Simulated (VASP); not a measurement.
SmAu:

```
Sm Au
1.0
     3.62100    0.00000    0.00000
     0.00000    3.62100    0.00000
     0.00000    0.00000    3.62100
Sm Au
1 1
Direct
  0.50000 0.50000 0.50000
  0.00000 0.00000 0.00000
```

Base run:

* Program: VASP 6.6.1
* Functional: PBEsol
* Potentials or basis: VASP PAW PBE potentials, release 64 (Sm, Au)
* Cutoff: 600 eV
* k mesh: 5 × 5 × 5
* Occupations: gaussian, width 0.1 eV
* Spin: collinear spin, ferromagnetic start
* Starting moments: [3.5, 0.0] μB

Its results: pressure 1.6 GPa; net moment 5.90 μB per cell; site moments Sm +5.47; Au +0.02 μB.

Question: The run is repeated on the same cell with these changes: k mesh from 5 × 5 × 5 to 4 × 4 × 4. What comes out?

Answer: Pressure 1.0 GPa; net moment 5.70 μB per cell; site moments Sm +5.42; Au -0.02 μB.

Caveats: some runs use coarse meshes; the magnetic or orbital state may not be the lowest; the PAW data sets were made with another functional, which shifts forces and pressure a little.

Cost: of two timed runs behind this (PBEsol single point; inputs of 2 atoms), the shorter took 41 s of wall time and the longer 47 s, on one MPI rank of Intel Xeon (Emerald Rapids) or Intel Xeon 8481C. Launch command: `mpirun -np 1 vasp_std > vasp.out`. The hosts were shared with other jobs, which can slow a run.
